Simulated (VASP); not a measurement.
Write the native input for VASP 6.6.1 that does the following.

| Item | Value |
| --- | --- |
| Task | single point |
| Functional | PBE |
| Potentials or basis | VASP PAW PBE potentials, release 64 (Ga_d, P, In_d) |
| Cutoff | 500 eV |
| k mesh | 4 × 4 × 2 |
| Occupations | gaussian, width 0.01 eV |
| Spin | no spin polarisation |
| Dipole correction | no |
| Further INCAR settings | ALGO = Normal; EDIFF = 1e-06; NBANDS = 26 |

The structure of InGaP2 lies in POSCAR:

```
InGaP2
1.0
    4.0043302172      0.0000000000      0.0000000000
    0.0000000000      4.0043302172      0.0000000000
    0.0000000000      0.0000000000      5.7125965217
Ga P In
1 2 1
Direct
    0.0000000000      0.0000000000      0.0000000000
    0.0000000000      0.5000000000      0.2286480192
    0.5000000000      0.0000000000      0.7713519808
    0.5000000000      0.5000000000      0.5000000000
```

The input as run:

INCAR

```
SYSTEM = InGaP2
ALGO = Normal
EDIFF = 1E-6
ENCUT = 500
GGA = PE
GGA_COMPAT = .FALSE.
ISIF = 2
ISMEAR = 0
LASPH = .TRUE.
LCHARG = .FALSE.
LREAL = .FALSE.
LWAVE = .FALSE.
NBANDS = 26
NELM = 120
PREC = Accurate
SIGMA = 0.01
```

KPOINTS

```
k-points
0
G
  4 4 2
  0 0 0
```

Potentials or basis: VASP PAW PBE potentials, release 64 (Ga_d, P, In_d).

Launch:

```sh
$ cat potpaw_PBE.64/Ga_d/POTCAR potpaw_PBE.64/P/POTCAR potpaw_PBE.64/In_d/POTCAR > POTCAR
$ mpirun -np 1 vasp_std > vasp.out
```

It gave:

| Quantity | Value |
| --- | --- |
| Pressure | 2.0 GPa |
| Largest force | 0.016 eV/Å |
| Band gap on the k mesh | 0.91 eV |

Caveat: the k points lie up to 0.55 Å⁻¹ apart; spin-orbit coupling is left out, which moves the levels of the heavy elements.

Wall time 19 s on 1 thread of Intel Xeon 8481C (shared host), peak memory 0.19 GiB.
